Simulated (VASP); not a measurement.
# Si (P1) in VASP: relaxation of cell and atoms with LDA

Aim: the relaxation of cell and atoms of Si with LDA.

All numbers are computed with VASP 6.6.1; they aren't measurements. Logs are shortened: lines on timing, memory, paths and dates and some standing lists are left out, and cuts for length are marked.

### 1 The cell of the first run

The typed cell holds 4 atoms: a = 4.890 Å, b = 4.970 Å, c = 5.479 Å, α = 98.57°, β = 92.11°, γ = 140.21°.

### 2 Relaxation of cell and atoms, LDA

INCAR

```
PREC = Accurate
ENCUT = 600
EDIFF = 1E-6
ISMEAR = 0
SIGMA = 0.03
LREAL = False
LASPH = True
NELM = 80
ALGO = Normal
ISIF = 3
LWAVE = False
LCHARG = False
GGA = CA
IBRION = 2
NSW = 100
EDIFFG = -0.01
KPAR = 4
```

KPOINTS

```
regular mesh
0
Gamma
  10 10 10
```

POSCAR

```
Si
1.0
   -3.1416135728      3.3782669467      1.6212825900
    3.2188352156     -3.3660463054      1.7337275272
    3.5911397374      3.8155724700     -1.6001421581
Si
4
Direct
    0.1761181346      0.1759250009      0.3543061714
    0.8226526506      0.8208351912      0.6432864380
    0.1782819934      0.8218369695      0.0008962133
    0.8229472214      0.1814028384      0.0015111772
```

Potentials or basis: VASP PAW LDA potentials, release 64 (Si).

Started as:

```console
cat potpaw_LDA.64/Si/POTCAR > POTCAR
mpirun -np 4 vasp_std > vasp.out
```

OUTCAR:

```text
PREC = Accurate
   ENCUT = 600
   EDIFF = 1E-6
   ISMEAR = 0
   LREAL = False
   LASPH = True
   NELM = 80
   ISIF = 3
   GGA = CA
   IBRION = 2
   NSW = 100
   EDIFFG = -0.01

 ion  position               nearest neighbor table
   1  0.176  0.176  0.354-   2 2.23   2 2.31   3 2.42   4 2.56
   2  0.823  0.821  0.643-   1 2.23   1 2.31   4 2.45   3 2.57
   3  0.178  0.822  0.001-   4 2.11   4 2.16   1 2.42   2 2.57
   4  0.823  0.181  0.002-   3 2.11   3 2.16   2 2.45   1 2.56

  LATTYP: Found a triclinic cell.
 ALAT       =     4.8898855447
 B/A-ratio  =     1.4740430195
 C/A-ratio  =     0.6862984661
 COS(alpha) =     0.0080016395
 COS(beta)  =     0.3192005721
 COS(gamma) =     0.6504246708

  Lattice vectors:

 A1 = (   3.1416135728,  -3.3782669467,  -1.6212825900)
 A2 = (  -0.4495261646,  -7.1938394167,  -0.0211404319)
 A3 = (  -0.0772216428,  -0.0122206413,  -3.3550101172)

Analysis of symmetry for initial positions (statically):
=====================================================================
 Subroutine PRICEL returns:
 Original cell was already a primitive cell.

 Routine SETGRP: Setting up the symmetry group for a
 triclinic supercell.

 Subroutine GETGRP returns: Found  1 space group operations
 (whereof  1 operations were pure point group operations)
 out of a pool of  2 trial point group operations.

The static configuration has the point symmetry C_1 .

Analysis of symmetry for dynamics (positions and initial velocities):
=====================================================================
 Subroutine PRICEL returns:
 Original cell was already a primitive cell.

 Routine SETGRP: Setting up the symmetry group for a
 triclinic supercell.

 Subroutine GETGRP returns: Found  1 space group operations
 (whereof  1 operations were pure point group operations)
 out of a pool of  2 trial point group operations.

The dynamic configuration has the point symmetry C_1 .

 Subroutine INISYM returns: Found  1 space group operations
 (whereof  1 operations are pure point group operations),
 and found     1 'primitive' translations

----------------------------------------------------------------------------------------

                                     Primitive cell

  volume of cell :      81.8045

  direct lattice vectors                    reciprocal lattice vectors
    -3.141613573  3.378266947  1.621282590    -0.015023747  0.139071191  0.297900926
     3.218835216 -3.366046305  1.733727527     0.141701569 -0.009721028  0.294835585
     3.591139737  3.815572470 -1.600142158     0.138309068  0.130375970 -0.003658329

  length of vectors
     4.889885545  4.969605519  5.478625084     0.329107081  0.327264198  0.190107010

  position of ions in fractional coordinates (direct lattice)
     0.176118135  0.175925001  0.354306171
     0.822652651  0.820835191  0.643286438
     0.178281993  0.821836969  0.000896213
     0.822947221  0.181402838  0.001511177

  ion indices of the primitive-cell ions
   primitive index   ion index
                 1           1
                 2           2
                 3           3
                 4           4

----------------------------------------------------------------------------------------

 KPOINTS: regular mesh

Automatic generation of k-mesh.
 Grid dimensions read from file:
 generate k-points for:   10   10   10

 Generating k-lattice:

  Cartesian coordinates                     Fractional coordinates (reciprocal lattice)
    -0.001502375  0.013907119  0.029790093     0.100000000 -0.000000000  0.000000000
     0.014170157 -0.000972103  0.029483558     0.000000000  0.100000000  0.000000000
     0.013830907  0.013037597 -0.000365833    -0.000000000  0.000000000  0.100000000

  Length of vectors
     0.032910708  0.032726420  0.019010701

  Shift w.r.t. Gamma in fractional coordinates (k-lattice)
     0.000000000  0.000000000  0.000000000

 Subroutine IBZKPT returns following result:
 ===========================================

 Found    504 irreducible k-points:

 Following reciprocal coordinates:
            Coordinates               Weight
  0.000000  0.000000  0.000000      1.000000
  0.100000 -0.000000  0.000000      2.000000
  0.200000 -0.000000  0.000000      2.000000
  0.300000 -0.000000  0.000000      2.000000
  0.400000 -0.000000  0.000000      2.000000
  0.500000 -0.000000  0.000000      1.000000
[... 16 lines left out ...]
 -0.400000  0.200000 -0.000000      2.000000
 -0.300000  0.200000  0.000000      2.000000
 [... further k-points ...]
   k-points           NKPTS =    504   k-points in BZ     NKDIM =    504   number of bands    NBANDS=     12
   number of dos      NEDOS =    301   number of ions     NIONS =      4
   total plane-waves  NPLWV =  76800
   dimension x,y,z NGX =    40 NGY =   40 NGZ =   48
   dimension x,y,z NGXF=    80 NGYF=   80 NGZF=   96
   ions per type =               4
   NGX,Y,Z   is equivalent  to a cutoff of  13.60, 13.38, 14.57 a.u.
   NGXF,Y,Z  is equivalent  to a cutoff of  27.20, 26.76, 29.13 a.u.
 SYSTEM =  unknown system
   PREC   = accura    normal or accurate (medium, high low for compatibility)
   ISTART =      0    job   : 0-new  1-cont  2-samecut
   ICHARG =      2    charge: 1-file 2-atom 10-const
   ISPIN  =      1    spin polarized calculation?
   LNONCOLLINEAR =      F non collinear calculations
   LSORBIT =      F    spin-orbit coupling
   LASPH  =      T    aspherical Exc in radial PAW
   ENCUT  =  600.0 eV  44.10 Ry    6.64 a.u.   9.77  9.93 10.94*2*pi/ulx,y,z
   NELM   =     80;   NELMIN=  2; NELMDL= -5     # of ELM steps
   EDIFF  = 0.1E-05   stopping-criterion for ELM
   LREAL  =      F    real-space projection
   EDIFFG = -.1E-01   stopping-criterion for IOM
   NSW    =    100    number of steps for IOM
   IBRION =      2    ionic relax: 0-MD 1-quasi-New 2-CG
   NFREE  =      1    steps in history (QN), initial steepest desc. (CG)
   ISIF   =      3    stress and relaxation
   ISYM   =      2    0-nonsym 1-usesym 2-fastsym
   POTIM  = 0.5000    time-step for ionic-motion
   TEBEG  =    0.0;   TEEND  =   0.0 temperature during run
   PSTRESS=    0.0 pullay stress
   NELECT =      16.0000    total number of electrons
   NUPDOWN=      -1.0000    fix difference up-down
   EMIN   =  10.00;   EMAX   =-10.00  energy-range for DOS
   EFERMI =   0.00;   METHOD = LEGACY
   ISMEAR =     0;   SIGMA  =   0.03  broadening in eV -4-tet -1-fermi 0-gaus
   EFERMI_NEDOS =   21; number of points for ismear=-14 and -15
   IALGO  =     38    algorithm
   IMIX   =      4    mixing-type and parameters
     AMIX     =   0.40;   BMIX     =  1.00
     AMIX_MAG =   1.60;   BMIX_MAG =  1.00
  volume/ion in A,a.u.               =      20.45       138.01
  Fermi-wavevector in a.u.,A,eV,Ry     =   0.950289  1.795786 12.286732  0.903049
  Thomas-Fermi vector in A             =   2.078652
   LORBIT       =      0    0 simple, 1 ext, 2 COOP (PROOUT), +10 PAW based schemes
   GGA     = CA    functional components
   LHFCALC =     F    Hartree Fock is set to
   AEXX    =    0.0000 exact exchange contribution
   IVDW    =     0    specifies the selected vdW correction
   LEPSILON=     F    determine dielectric tensor
   LRPA    =     F    only Hartree local field effects (RPA)
 conjugate gradient relaxation of ions
 non-spin polarized calculation
 Gauss-broadening in eV      SIGMA  =   0.03
  energy-cutoff  :      600.00
  volume of cell :       81.80
 maximum number of plane-waves:      2760
   NGX = 19   NGY = 19   NGZ = 21

--------------------------------------- Ionic step        1  -------------------------------------------

 number of electron      16.0000000 magnetization

 Free energy of the ion-electron system (eV)
  ---------------------------------------------------
  ext. energy  EPLUGINS =         0.00000000
  ---------------------------------------------------
  free energy    TOTEN  =       -22.00161439 eV

  energy without entropy =      -22.00100732  energy(sigma->0) =      -22.00131086

------------------------ aborting loop because EDIFF is reached ----------------------------------------

  FORCE on cell =-STRESS in cart. coord.  units (eV):
  Direction    XX          YY          ZZ          XY          YZ          ZX
  --------------------------------------------------------------------------------------
  -------------------------------------------------------------------------------------
  Total       -1.8532479     -4.0654615     13.2441399     -3.5748132     -0.1412402     -1.4161715
  in kB      -36.2966722    -79.6238440    259.3922825    -70.0142830     -2.7662505    -27.7363399
  external PRESSURE =      47.8239221 kB  Pullay stress =       0.0000000 kB
[... 95 lines left out ...]
  FREE ENERGIE OF THE ION-ELECTRON SYSTEM (eV)
  ---------------------------------------------------
  free  energy   TOTEN  =       -23.0922341979 eV

  energy  without entropy=      -23.0921534038  energy(sigma->0) =      -23.09219380

[... ionic steps 4 to 15 ...]

--------------------------------------- Ionic step       16  -------------------------------------------

 number of electron      16.0000000 magnetization

------------------------ aborting loop because EDIFF is reached ----------------------------------------
[... 71 lines left out ...]
--------------------------------------- Ionic step       18  -------------------------------------------

 number of electron      16.0000000 magnetization

 Free energy of the ion-electron system (eV)
  ---------------------------------------------------
  ext. energy  EPLUGINS =         0.00000000
  ---------------------------------------------------
  free energy    TOTEN  =       -23.38198939 eV

  energy without entropy =      -23.38198939  energy(sigma->0) =      -23.38198939

 E-fermi :   5.6891     XC(G=0):  -9.3838

 val. band max:        5.5942643278   @ k =   0.5000   0.5000   0.5000
 cond. band min:       5.7917929854   @ k =  -0.2000  -0.1000   0.1000
 fundamental gap:      0.1975286576
 Fermi energy:         5.6890775598

 k-point     1 :       0.0000    0.0000    0.0000
  band No.  band energies     occupation
      1      -6.5954      2.00000
      2      -2.2847      2.00000
      3      -0.0409      2.00000
      4      -0.0376      2.00000
      5       1.7384      2.00000
      6       4.0870      2.00000
      7       4.0890      2.00000
      8       5.0216      2.00000
      9       6.9656      0.00000
     10       7.1449      0.00000
     11       7.1537      0.00000
     12       7.8473      0.00000
[... 331 lines left out ...]
 k-point    24 :      -0.3000    0.2000    0.0000
  band No.  band energies     occupation
      1      -6.1553      2.00000
      2      -3.3287      2.00000
      3      -0.3485      2.00000
      4       0.6147      2.00000
      5       2.9422      2.00000
      6       3.1262      2.00000
      7       3.4634      2.00000
      8       3.8760      2.00000
      9       6.5077      0.00000
     10       7.6346      0.00000
     11       8.0604      0.00000
     12       8.4463      0.00000

 [... further k-points ...]
[... 5 lines left out ...]
  --------------------------------------------------------------------------------------
  -------------------------------------------------------------------------------------
  Total       -0.0036713     -0.0067887      0.0085145      0.0051345     -0.0015497      0.0041259
  in kB       -0.0706486     -0.1306372      0.1638476      0.0988051     -0.0298224      0.0793966
  external PRESSURE =      -0.0124794 kB  Pullay stress =       0.0000000 kB
[... 19 lines left out ...]
  FREE ENERGIE OF THE ION-ELECTRON SYSTEM (eV)
  ---------------------------------------------------
  free  energy   TOTEN  =       -23.3819893915 eV

  energy  without entropy=      -23.3819893894  energy(sigma->0) =      -23.38198939

 reached required accuracy - stopping structural energy minimisation
```

Wall time 37 min (4 MPI ranks of Oxide Virtual Turin-like, shared host); peak memory 0.57 GiB.

What came out:

| Property | Result |
| --- | --- |
| Free energy | -23.3820 eV |
| Relaxed volume | 20.81 Å³/atom |
| Relaxed cell | a = 5.047 Å, b = 5.046 Å, c = 5.046 Å, α = 98.24°, β = 98.20°, γ = 135.58° |
| Space group after relaxing (to 0.1 Å) | I4/mmm (No. 139) |
| Energy gained by relaxing | 345.1 meV/atom |
| Ionic steps | 18 |
| Pressure after relaxing | 0.0 GPa |
| Largest force after relaxing | 0.006 eV/Å |
| Band gap on the k mesh | 0.20 eV (least direct gap 0.27 eV) |

Forces on the atoms (eV/Å):
```
Si  -0.006  0.001  0.001
Si   0.004 -0.001  0.001
Si   0.002  0.002 -0.002
Si   0.000 -0.001  0.000
```

Step by step:
| step | energy change (eV) | largest force (eV/Å) | pressure (GPa) | volume (Å³) |
| --- | --- | --- | --- | --- |
| 1 | 0.0000 | 3.0606 | 4.78 | 81.80 |
| 2 | -0.7238 | 2.8649 | -1.59 | 88.00 |
| 3 | -1.0906 | 1.1764 | -2.26 | 85.85 |
| 4 | -1.2898 | 1.0905 | 0.52 | 83.07 |
| 5 | -1.2905 | 1.1185 | 0.78 | 82.85 |
| 6 | -1.3574 | 0.6702 | 0.33 | 82.85 |
| 7 | -1.3671 | 0.3957 | 0.39 | 82.85 |
| 8 | -1.3761 | 0.1088 | -0.18 | 83.39 |
| 9 | -1.3763 | 0.0910 | -0.11 | 83.32 |
| 10 | -1.3788 | 0.0434 | -0.04 | 83.27 |
| 11 | -1.3791 | 0.0690 | -0.01 | 83.24 |
| 12 | -1.3801 | 0.0515 | 0.03 | 83.21 |
| 13 | -1.3801 | 0.0574 | 0.04 | 83.21 |
| 14 | -1.3803 | 0.0225 | 0.00 | 83.26 |
| 15 | -1.3803 | 0.0171 | 0.00 | 83.26 |
| 16 | -1.3804 | 0.0106 | -0.01 | 83.27 |
| 17 | -1.3804 | 0.0115 | -0.01 | 83.27 |
| 18 | -1.3804 | 0.0065 | 0.00 | 83.26 |

Final structure:
```yaml
crystal:
  lattice:
    - [-3.30346, 3.30486, 1.90618]
    - [3.30160, -3.30445, 1.90890]
    - [3.30356, 3.30315, -1.90645]
  atoms:
    - { symbol: Si, position: [0.17854, 0.17872, 0.35761] }
    - { symbol: Si, position: [0.82112, 0.82096, 0.64241] }
    - { symbol: Si, position: [0.17897, 0.82138, 0.99996] }
    - { symbol: Si, position: [0.82137, 0.17894, 0.00001] }
```

A k mesh can miss the band edges.
